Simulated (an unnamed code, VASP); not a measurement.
Sn3Se in VASP and in the unnamed code

```
CELL_PARAMETERS angstrom
0.00000 3.65819 3.93255
3.65819 0.00000 3.93255
3.65819 3.65819 0.00000
ATOMIC_POSITIONS crystal
Sn 0.25000 0.25000 0.25000
Sn 0.75000 0.75000 0.75000
Sn 0.50000 0.50000 0.50000
Se 0.00000 0.00000 0.00000
```

Change from the starting cell: strain +0.0750 x Voigt [0, 0, 1, 0, 0, 0], atoms carried along.

Alike in both runs: task single point; functional PBEsol; k mesh 12 × 12 × 12; occupations gaussian, width 0.15 eV; no spin polarisation.

|  | VASP | unnamed code |
| --- | --- | --- |
| version | VASP 6.6.1 | unnamed code |
| potentials or method | VASP PAW PBE potentials, release 64 (Sn_d, Se) | scalar-relativistic, plane waves, PAW |
| plane-wave cutoff (eV) | 520 | 420 |
| valence electrons in the cell | 48 | 58 |

```csv
,VASP,unnamed code,unnamed code less VASP
gap on the k mesh at the Fermi level (eV),none,none,-
pressure (GPa),-3.5,-3.5,+0.02
"traceless stress, the component that is largest in VASP (GPa)",-0.16,-0.16,+0.002
```

VASP's potentials were made for PBE, not for PBEsol. A gap of «none» marks a metal or a gap that the smearing closes. With one functional, cell and mesh, what is left measures potentials, basis and numerics. VASP's potentials hold 48 valence electrons a cell and the unnamed code's 58, so a difference there can come from the potentials and not from the codes.

Run times:

|  | VASP | unnamed code |
| --- | --- | --- |
| wall time | not given | 16 s |
| run on | 1 core | 1 thread |
| processor | Intel Xeon 8259CL | Intel Xeon 6975P-C (Granite Rapids) |
| launch command | `mpirun -np 1 vasp_std > vasp.out` | `dft run input.yaml --threads 1 --pin off --max-ram 2560MiB --backend cpu --events-out ev --progress --plain --runs-dir out` |

Each time is that of a single run on a shared host, so it is rough. A time includes anything else that the run computed. The unnamed code was a development build. These times show the scale of the cost.
